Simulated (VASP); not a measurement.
# Sm3H2 (R-3m) in VASP: relaxation of cell and atoms with PBE

Aim: the relaxation of cell and atoms of Sm3H2 with PBE.

All numbers are computed with VASP 6.6.1; they aren't measurements. Logs are shortened: lines on timing, memory, paths and dates and some standing lists are left out, and cuts for length are marked.

## 1. The cell of the first run

Symmetry: R-3m, No. 166, trigonal system. Conventional cell: a = 6.156 Å, b = 6.156 Å, c = 12.129 Å, α = 90.00°, β = 90.00°, γ = 120.00°. Sm (site symmetry 3m) has 1 H at 2.00 Å within 2.7 Å. Within 2.8 Å of Sm (site symmetry -3m) lie 2 H at 2.10 Å. H (site symmetry 3m) has 2 Sm at 2.00 to 2.10 Å within 2.7 Å.

The cell was generated, and may not be a known phase.

## 2. Relaxation of cell and atoms, PBE

INCAR

```
SYSTEM = Sm3H2
ALGO     = Normal         ! electronic algorithm
EDIFF    = 1E-7           ! SCF threshold, eV
EDIFFG   = -0.01          ! ionic threshold
ENCUT    = 500            ! plane-wave cutoff, eV
GGA      = PE             ! functional
GGA_COMPAT= .FALSE.      
IBRION   = 2              ! ionic algorithm
ISIF     = 3              ! what is computed and relaxed
ISMEAR   = 0              ! smearing method
LASPH    = .TRUE.         ! aspherical terms in the spheres
LCHARG   = .FALSE.        ! write CHGCAR
LMAXMIX  = 6              ! l up to which the mixer works
LREAL    = .FALSE.        ! projectors in reciprocal space
LWAVE    = .FALSE.        ! write WAVECAR
NELM     = 200            ! most SCF steps
NELMIN   = 4            
NSW      = 100            ! ionic steps
PREC     = Accurate       ! precision mode
SIGMA    = 0.1            ! smearing width, eV
```

KPOINTS

```
k-points
0
G
  12 12 12
  0 0 0
```

POSCAR

```
Sm3H2
1.0
    3.0778920253      1.7770217881      4.0430606537
   -3.0778920253      1.7770217881      4.0430606537
    0.0000000000     -3.5540435800      4.0430606519
Sm H
3 2
Direct
    0.3379820838      0.3379820838      0.3379820838
    0.6620179162      0.6620179162      0.6620179162
    0.0000000000      0.0000000000      0.0000000000
    0.8269813053      0.8269813053      0.8269813053
    0.1730186947      0.1730186947      0.1730186947
```

Potentials or basis: VASP PAW PBE potentials, release 64 (Sm_3, H), 4f in core.

Run with:

```sh
$ cat potpaw_PBE.64/Sm_3/POTCAR potpaw_PBE.64/H/POTCAR > POTCAR
$ mpirun -np 1 vasp_std > vasp.out
```

OUTCAR:

```text
SYSTEM = Sm3H2
   EDIFF = 1E-7
   EDIFFG = -0.01
   ENCUT = 500
   GGA = PE
   IBRION = 2
   ISIF = 3
   ISMEAR = 0
   LASPH = .TRUE.
   LREAL = .FALSE.
   NELM = 200
   NELMIN = 4
   NSW = 100
   PREC = Accurate

 ion  position               nearest neighbor table
   1  0.338  0.338  0.338-   5 2.00   3 3.55   3 3.55   3 3.55   2 3.56   2 3.56   2 3.56
   2  0.662  0.662  0.662-   4 2.00   3 3.55   3 3.55   3 3.55   1 3.56   1 3.56   1 3.56
   3  0.000  0.000  0.000-   4 2.10   5 2.10   2 3.55   2 3.55   1 3.55   1 3.55   2 3.55   1 3.55

   4  0.827  0.827  0.827-   2 2.00   3 2.10
   5  0.173  0.173  0.173-   1 2.00   3 2.10

  LATTYP: Found a trigonal (rhomboedric) cell.
 ALAT       =     5.3830813856
 COS(alpha) =     0.3461549131

  Lattice vectors:

 A1 = (   3.0778920253,   1.7770217881,   4.0430606537)
 A2 = (  -3.0778920253,   1.7770217881,   4.0430606537)
 A3 = (   0.0000000000,  -3.5540435800,   4.0430606519)

Analysis of symmetry for initial positions (statically):
=====================================================================
 Subroutine PRICEL returns:
 Original cell was already a primitive cell.

 Routine SETGRP: Setting up the symmetry group for a
 trigonal (rhombohedral) supercell.

 Subroutine GETGRP returns: Found 12 space group operations
 (whereof 12 operations were pure point group operations)
 out of a pool of 12 trial point group operations.

The static configuration has the point symmetry D_3d.

Analysis of symmetry for dynamics (positions and initial velocities):
=====================================================================
 Subroutine PRICEL returns:
 Original cell was already a primitive cell.

 Routine SETGRP: Setting up the symmetry group for a
 trigonal (rhombohedral) supercell.

 Subroutine GETGRP returns: Found 12 space group operations
 (whereof 12 operations were pure point group operations)
 out of a pool of 12 trial point group operations.

The dynamic configuration has the point symmetry D_3d.

 Subroutine INISYM returns: Found 12 space group operations
 (whereof 12 operations are pure point group operations),
 and found     1 'primitive' translations

----------------------------------------------------------------------------------------

                                     Primitive cell

  volume of cell :     132.6807

  direct lattice vectors                    reciprocal lattice vectors
     3.077892025  1.777021788  4.043060654     0.162448844  0.093789884  0.082445791
    -3.077892025  1.777021788  4.043060654    -0.162448844  0.093789884  0.082445791
     0.000000000 -3.554043580  4.043060652     0.000000000 -0.187579767  0.082445791

  length of vectors
     5.383081386  5.383081386  5.383081386     0.204898700  0.204898700  0.204898700

  position of ions in fractional coordinates (direct lattice)
     0.337982084  0.337982084  0.337982084
     0.662017916  0.662017916  0.662017916
     0.000000000  0.000000000  0.000000000
     0.826981305  0.826981305  0.826981305
     0.173018695  0.173018695  0.173018695

  ion indices of the primitive-cell ions
   primitive index   ion index
                 1           1
                 2           2
                 3           3
                 4           4
                 5           5

----------------------------------------------------------------------------------------

 KPOINTS: k-points

Automatic generation of k-mesh.
 Grid dimensions read from file:
 generate k-points for:   12   12   12

 Generating k-lattice:

  Cartesian coordinates                     Fractional coordinates (reciprocal lattice)
     0.013537404  0.007815824  0.006870483     0.083333333 -0.000000000  0.000000000
    -0.013537404  0.007815824  0.006870483    -0.000000000  0.083333333  0.000000000
     0.000000000 -0.015631647  0.006870483    -0.000000000 -0.000000000  0.083333333

  Length of vectors
     0.017074892  0.017074892  0.017074892

  Shift w.r.t. Gamma in fractional coordinates (k-lattice)
     0.000000000  0.000000000  0.000000000

 Subroutine IBZKPT returns following result:
 ===========================================

 Found    189 irreducible k-points:

 Following reciprocal coordinates:
            Coordinates               Weight
  0.000000  0.000000  0.000000      1.000000
  0.083333  0.000000 -0.000000      6.000000
  0.166667 -0.000000 -0.000000      6.000000
  0.250000  0.000000 -0.000000      6.000000
  0.333333  0.000000 -0.000000      6.000000
  0.416667 -0.000000  0.000000      6.000000
[... 16 lines left out ...]
  0.500000  0.166667 -0.000000     12.000000
 -0.416667  0.166667 -0.000000     12.000000
 [... further k-points ...]
   k-points           NKPTS =    189   k-points in BZ     NKDIM =    189   number of bands    NBANDS=     21
   number of dos      NEDOS =    301   number of ions     NIONS =      5
   total plane-waves  NPLWV =  64000
   dimension x,y,z NGX =    40 NGY =   40 NGZ =   40
   dimension x,y,z NGXF=    80 NGYF=   80 NGZF=   80
   ions per type =               3   2
   NGX,Y,Z   is equivalent  to a cutoff of  12.35, 12.35, 12.35 a.u.
   NGXF,Y,Z  is equivalent  to a cutoff of  24.71, 24.71, 24.71 a.u.
 SYSTEM =  Sm3H2
   PREC   = accura    normal or accurate (medium, high low for compatibility)
   ISTART =      0    job   : 0-new  1-cont  2-samecut
   ICHARG =      2    charge: 1-file 2-atom 10-const
   ISPIN  =      1    spin polarized calculation?
   LNONCOLLINEAR =      F non collinear calculations
   LSORBIT =      F    spin-orbit coupling
   LASPH  =      T    aspherical Exc in radial PAW
   ENCUT  =  500.0 eV  36.75 Ry    6.06 a.u.   9.81  9.81  9.81*2*pi/ulx,y,z
   NELM   =    200;   NELMIN=  4; NELMDL= -5     # of ELM steps
   EDIFF  = 0.1E-06   stopping-criterion for ELM
   LREAL  =      F    real-space projection
   EDIFFG = -.1E-01   stopping-criterion for IOM
   NSW    =    100    number of steps for IOM
   IBRION =      2    ionic relax: 0-MD 1-quasi-New 2-CG
   NFREE  =      1    steps in history (QN), initial steepest desc. (CG)
   ISIF   =      3    stress and relaxation
   ISYM   =      2    0-nonsym 1-usesym 2-fastsym
   POTIM  = 0.5000    time-step for ionic-motion
   TEBEG  =    0.0;   TEEND  =   0.0 temperature during run
   PSTRESS=    0.0 pullay stress
   NELECT =      35.0000    total number of electrons
   NUPDOWN=      -1.0000    fix difference up-down
   EMIN   =  10.00;   EMAX   =-10.00  energy-range for DOS
   EFERMI =   0.00;   METHOD = LEGACY
   ISMEAR =     0;   SIGMA  =   0.10  broadening in eV -4-tet -1-fermi 0-gaus
   EFERMI_NEDOS =   21; number of points for ismear=-14 and -15
   IALGO  =     38    algorithm
   IMIX   =      4    mixing-type and parameters
     AMIX     =   0.40;   BMIX     =  1.00
     AMIX_MAG =   1.60;   BMIX_MAG =  1.00
  volume/ion in A,a.u.               =      26.54       179.07
  Fermi-wavevector in a.u.,A,eV,Ry     =   1.049933  1.984086 14.998512  1.102360
  Thomas-Fermi vector in A             =   2.184916
   LORBIT       =      0    0 simple, 1 ext, 2 COOP (PROOUT), +10 PAW based schemes
   GGA     = PE    functional components
   LHFCALC =     F    Hartree Fock is set to
   AEXX    =    0.0000 exact exchange contribution
   IVDW    =     0    specifies the selected vdW correction
   LEPSILON=     F    determine dielectric tensor
   LRPA    =     F    only Hartree local field effects (RPA)
 conjugate gradient relaxation of ions
 non-spin polarized calculation
 Gauss-broadening in eV      SIGMA  =   0.10
  energy-cutoff  :      500.00
  volume of cell :      132.68
 maximum number of plane-waves:      3404
   NGX = 19   NGY = 19   NGZ = 19

--------------------------------------- Ionic step        1  -------------------------------------------

 number of electron      34.9999998 magnetization

 Free energy of the ion-electron system (eV)
  ---------------------------------------------------
  ext. energy  EPLUGINS =         0.00000000
  ---------------------------------------------------
  free energy    TOTEN  =       -19.19418426 eV

  energy without entropy =      -19.17734832  energy(sigma->0) =      -19.18576629

------------------------ aborting loop because EDIFF is reached ----------------------------------------

  FORCE on cell =-STRESS in cart. coord.  units (eV):
  Direction    XX          YY          ZZ          XY          YZ          ZX
  --------------------------------------------------------------------------------------
  -------------------------------------------------------------------------------------
  Total        0.1386254      0.1386254      0.3135586      0.0000000     -0.0000000      0.0000000
  in kB        1.6739631      1.6739631      3.7863584      0.0000000     -0.0000000      0.0000000
  external PRESSURE =       2.3780949 kB  Pullay stress =       0.0000000 kB
[... 102 lines left out ...]
  energy  without entropy=      -19.1779560150  energy(sigma->0) =      -19.18642699

--------------------------------------- Ionic step        4  -------------------------------------------

 number of electron      34.9999997 magnetization

 Free energy of the ion-electron system (eV)
  ---------------------------------------------------
  ext. energy  EPLUGINS =         0.00000000
  ---------------------------------------------------
  free energy    TOTEN  =       -19.19497337 eV

  energy without entropy =      -19.17800837  energy(sigma->0) =      -19.18649087

 E-fermi :   1.6704     XC(G=0):  -8.7404

 val. band max:        1.6702285676   @ k =  -0.4167   0.4167   0.0833
 cond. band min:       1.6756435646   @ k =   0.2500   0.0000  -0.0000
 fundamental gap:      0.0054149970
 Fermi energy:         1.6703971805

 k-point     1 :       0.0000    0.0000    0.0000
  band No.  band energies     occupation
      1     -39.5489      2.00000
      2     -39.4793      2.00000
      3     -39.2819      2.00000
      4     -19.1360      2.00000
      5     -19.1360      2.00000
      6     -19.0412      2.00000
[... 550 lines left out ...]
      5     -19.0952      2.00000
      6     -19.0273      2.00000
[... 13 lines left out ...]
     20       2.3212      0.00000
     21       3.1226      0.00000

 [... further k-points ...]
[... 5 lines left out ...]
  --------------------------------------------------------------------------------------
  -------------------------------------------------------------------------------------
  Total        0.0246198      0.0246198     -0.0151903      0.0000000      0.0000000      0.0000000
  in kB        0.2952660      0.2952660     -0.1821779      0.0000000      0.0000000      0.0000000
  external PRESSURE =       0.1361180 kB  Pullay stress =       0.0000000 kB
[... 20 lines left out ...]
  FREE ENERGIE OF THE ION-ELECTRON SYSTEM (eV)
  ---------------------------------------------------
  free  energy   TOTEN  =       -19.1949733749 eV

  energy  without entropy=      -19.1780083692  energy(sigma->0) =      -19.18649087

 reached required accuracy - stopping structural energy minimisation
```

It took 9 min on 1 thread of Intel Xeon 6975P-C (Granite Rapids), shared host; peak memory 0.56 GiB.

Results:

```
Free energy                           : -19.1950 eV
Relaxed volume                        : 26.72 Å³/atom
Relaxed cell                          : a = 5.397 Å, b = 5.397 Å, c = 5.397 Å, α = 69.71°, β = 69.71°, γ = 69.71°
Space group after relaxing (to 0.1 Å) : R-3m (No. 166)
Energy gained by relaxing             : 0.2 meV/atom
Ionic steps                           : 4
Pressure after relaxing               : 0.0 GPa
Largest force after relaxing          : 0.005 eV/Å
Band gap on the k mesh                : zero (an odd number of electrons rules out a gap without spin polarisation)
```

Forces in eV/Å, atoms in the order of the input:
```
Sm   0.000  0.000 -0.005
Sm   0.000  0.000  0.005
Sm   0.000  0.000  0.000
H    0.000  0.000 -0.003
H    0.000  0.000  0.003
```

The path:
| step | energy change (eV) | largest force (eV/Å) | pressure (GPa) | volume (Å³) |
| --- | --- | --- | --- | --- |
| 1 | 0.0000 | 0.0369 | 0.24 | 132.68 |
| 2 | -0.0007 | 0.0143 | 0.03 | 133.44 |
| 3 | -0.0007 | 0.0142 | 0.03 | 133.43 |
| 4 | -0.0008 | 0.0049 | 0.01 | 133.59 |

Final structure:
```xyz
5
Lattice="3.0840 1.7805 4.0548 -3.0840 1.7805 4.0548 0.0000 -3.5611 4.0548" Properties=species:S:1:pos:R:3 pbc="T T T"
Sm    0.0000    0.0000    4.1126
Sm    0.0000    0.0000    8.0518
Sm    0.0000    0.0000   12.1644
H     0.0000    0.0000   10.0592
H     0.0000    0.0000    2.1052
```

Levels at points of the mesh, in eV from the Fermi level:
```
           k point  band 14  band 15  band 16  band 17  band 18  band 19  band 20  band 21
(0.00, 0.00, 0.00)    -2.23    -2.12     0.25     0.25     0.26     0.26     1.33     1.33
(0.50, 0.00, 0.00)    -3.12    -0.94    -0.89    -0.78    -0.57     0.44     0.54     1.51
(0.50, 0.50, 0.00)    -3.01    -1.33    -0.92    -0.32     0.46     0.66     0.66     0.90
(0.50, 0.50, 0.50)    -3.00    -2.23     0.41     0.41     0.45     0.51     0.51     1.77
```

Caveat: spin-orbit coupling is left out, which moves the levels of the heavy elements; the 4f electrons are frozen in the core, so they carry no moment and show no levels. Spin polarisation is off, so any magnetic state and its effect on volume and gap are missing.
